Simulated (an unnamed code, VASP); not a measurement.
# MoS2 in VASP and in the unnamed code

```
Mo S
1.0
     3.24380    0.00000    0.00000
    -1.62190    2.80921    0.00000
     0.00000    0.00000   11.87810
Mo S
2 4
Direct
  0.66667 0.33333 0.25014
  0.33333 0.66667 0.74986
  0.33333 0.66667 0.37960
  0.66667 0.33333 0.87931
  0.33333 0.66667 0.12069
  0.66667 0.33333 0.62040
```

Alike in both runs: task single point; functional PBE; dispersion D3(BJ); k mesh 12 × 12 × 4; occupations gaussian, width 0.05 eV; no spin polarisation.

|  | VASP | unnamed code |
| --- | --- | --- |
| version | VASP 6.6.1 | unnamed code |
| potentials or method | VASP PAW PBE potentials, release 64 (Mo_sv, S) | scalar-relativistic, plane waves, PAW |
| plane-wave cutoff (eV) | 520 | 420 |
| valence electrons in the cell | 52 | 52 |

The unnamed code gave:

| Quantity | Value |
| --- | --- |
| gap on the k mesh at the Fermi level (eV) | 0.48 |
| least direct gap on the mesh (eV) | 1.40 |
| pressure (GPa) | -5.2 |
| traceless stress, the component that is largest in VASP (GPa) | 5.14 |
| rms of the force components (eV/Å) | 0.034 |

What did VASP give for the same quantities?

gap on the k mesh at the Fermi level (eV): 0.50; least direct gap on the mesh (eV): 1.40; pressure (GPa): -5.3; traceless stress, the component that is largest in VASP (GPa): 5.12; rms of the force components (eV/Å): 0.040.

Atom by atom the forces differ by 0.006 eV/Å (rms over components).

How long it took:

- unnamed code: 3.8 s of wall time on 4 threads of an Arm Neoverse V1, started by `dft run input.yaml --threads 4 --pin off --max-ram 8192MiB --backend cpu --events-out ev --progress --plain --runs-dir out`.

Each run was timed once on a shared host, so it is rough. A run may also have computed things that aren't shown. The unnamed code was a development build.
